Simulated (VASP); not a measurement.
A run of VASP 6.6.1 is set up as follows.

INCAR

```
SYSTEM = Nd2CdC2
PREC = Accurate
ENCUT = 600
EDIFF = 1E-7
ISMEAR = 0
SIGMA = 0.2
LREAL = .FALSE.
LASPH = .TRUE.
NELM = 200
ALGO = Normal
ISIF = 3
LWAVE = .FALSE.
LCHARG = .FALSE.
GGA = PE
IBRION = 2
NSW = 36
EDIFFG = -0.08
GGA_COMPAT = .FALSE.
NELMIN = 4
LMAXMIX = 6
```

The input KPOINTS:

```
regular mesh
0
G
  4 4 3
  0 0 0
```

The input POSCAR:

```
Nd2CdC2
1.0
    4.1993473600      0.0000000000      0.0000000000
    0.0000000000      4.1993473600      0.0000000000
    0.0000000000      0.0000000000      6.4092315100
Nd Cd C
2 1 2
Direct
    0.5000000000      0.5000000000      0.0000000000
    0.0000000000      0.0000000000      0.0000000000
    0.5000000000      0.5000000000      0.5000000000
    0.0000000000      0.5000000000      0.0000000000
    0.5000000000      0.0000000000      0.0000000000
```

Potentials or basis: VASP PAW PBE potentials, release 64 (Nd_3, Cd, C), 4f in core.

Command:

```sh
$ cat potpaw_PBE.64/Nd_3/POTCAR potpaw_PBE.64/Cd/POTCAR potpaw_PBE.64/C/POTCAR > POTCAR
$ mpirun -np 1 vasp_std > vasp.out
```

What does it give for the relaxed cell?

a = 4.990 Å, b = 4.990 Å, c = 6.616 Å, α = 90.00°, β = 90.00°, γ = 90.00°.

Estimate the band gap on the k mesh.

zero (bands 21 and 22 overlap by 2.50 eV).

The path:
```
step  energy change (eV)  largest force (eV/Å)  pressure (GPa)  volume (Å³)
   1              0.0000                0.0000           43.24       113.02
   2             -2.1724                0.0000           -9.17       235.78
   3             -6.8432                0.0000           -1.11       164.23
   4             -6.8645                0.0000           -0.13       161.65
   5             -6.8665                0.0000            0.30       160.59
   6             -6.8721                0.0000            0.22       161.78
   7             -6.8784                0.0000            0.04       164.76
```

Caveat: the k points lie up to 0.32 Å⁻¹ apart in the final cell, too coarse for converged energies and pressures of a metal; the volume moved by over 15 % at a fixed basis, so the end points are rough; spin-orbit coupling is left out, which moves the levels of the heavy elements; the 4f electrons are frozen in the core, so they carry no moment and show no levels. Spin polarisation is off, so any magnetic state and its effect on volume and gap are missing.

Cost: the PBE cell relaxation behind this (5 atoms in its input) took 10 min of wall time on one MPI rank of Intel Xeon Platinum 8175M (Skylake/Cascade Lake). The host was shared, so the time is rough.
